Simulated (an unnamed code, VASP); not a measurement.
# One calculation of BAs, two programs

POSCAR

```
BAs
1.0
    0.0000000000      2.1544346900      2.1544346900
    2.1544346900      0.0000000000      2.1544346900
    2.1544346900      2.1544346900      0.0000000000
B As
1 1
Direct
    0.0000000000      0.0000000000      0.0000000000
    0.5000000000      0.5000000000      0.5000000000
```

File INCAR.step1:

```
SYSTEM = BAs
  ALGO = Normal
  EDIFF = 1E-4
  ENCUT = 600
  GGA = PE
  ISMEAR = -1
  LASPH = .True.
  LCHARG = .False.
  LREAL = .False.
  LWAVE = .True.
  NELM = 60
  PREC = Accurate
  SIGMA = 0.05
```

Contents of INCAR.step2:

```
SYSTEM = BAs
  ALGO = Normal
  EDIFF = 1E-7
  EDIFFG = -0.005
  ENCUT = 600
  IBRION = 2
  ISIF = 3
  ISMEAR = -1
  ISTART = 1
  LASPH = .True.
  LCHARG = .False.
  LMIXTAU = .True.
  LREAL = .False.
  LWAVE = .False.
  METAGGA = R2SCAN
  NELM = 60
  NSW = 60
  PREC = Accurate
  SIGMA = 0.05
```

File KPOINTS:

```
k-points
0
Gamma
  15 15 15
  0 0 0
```

Input for the unnamed code:

```yaml
crystal:
  lattice:
    - [0.0, 2.15443469, 2.15443469]
    - [2.15443469, 0.0, 2.15443469]
    - [2.15443469, 2.15443469, 0.0]
  atoms:
    - { symbol: B, position: [0.0, 0.0, 0.0] }
    - { symbol: As, position: [0.5, 0.5, 0.5] }
kpoints:
  mp_grid: { grid: [15, 15, 15] }
scf:
  occupations: { method: fermi_dirac, width: 0.05 }
hamiltonian:
  xc: r2scan
  pseudopotentials: { kind: paw }
output:
  forces: true
  stress: true
relax:
  f_tol: 0.005
  max_steps: 40
  cell: {}
```

Alike in both runs: task relaxation of cell and atoms; functional r2SCAN; k mesh 15 × 15 × 15; occupations fermi-dirac, width 0.05 eV; no spin polarisation.

```csv
,VASP,unnamed code
version,VASP 6.6.1,unnamed code
potentials or method,"VASP PAW PBE potentials, release 64 (B, As)","PAW with the unnamed code's default frozen-core files, scalar-relativistic"
plane-wave cutoff (eV),600,500
valence electrons in the cell,8,18
```

```csv
,VASP,unnamed code,unnamed code less VASP
relaxed volume (Å³/atom),12.19,12.19,-0.008
relaxed cell length with the largest relative difference (Å),3.255,3.254,-0.0007
```

VASP's potentials were made for PBE, not for r2SCAN. VASP's potentials hold 8 valence electrons a cell and the unnamed code's 18, so a difference there can come from the potentials and not from the codes.

Noted on VASP's run: the volume moved by over 15 %.

Time and hardware:

- unnamed code: 22 s of wall time on 1 thread of an Arm Neoverse V1, started by `dft run input.yaml --threads 1 --pin off --max-ram 2048MiB --backend cpu --events-out ev --progress --plain --runs-dir out`.

Each time is that of a single run on a shared host, so it is rough. The unnamed code's time covers its whole relaxation, of 6 steps. The unnamed code was a development build. These times show the scale of the cost.
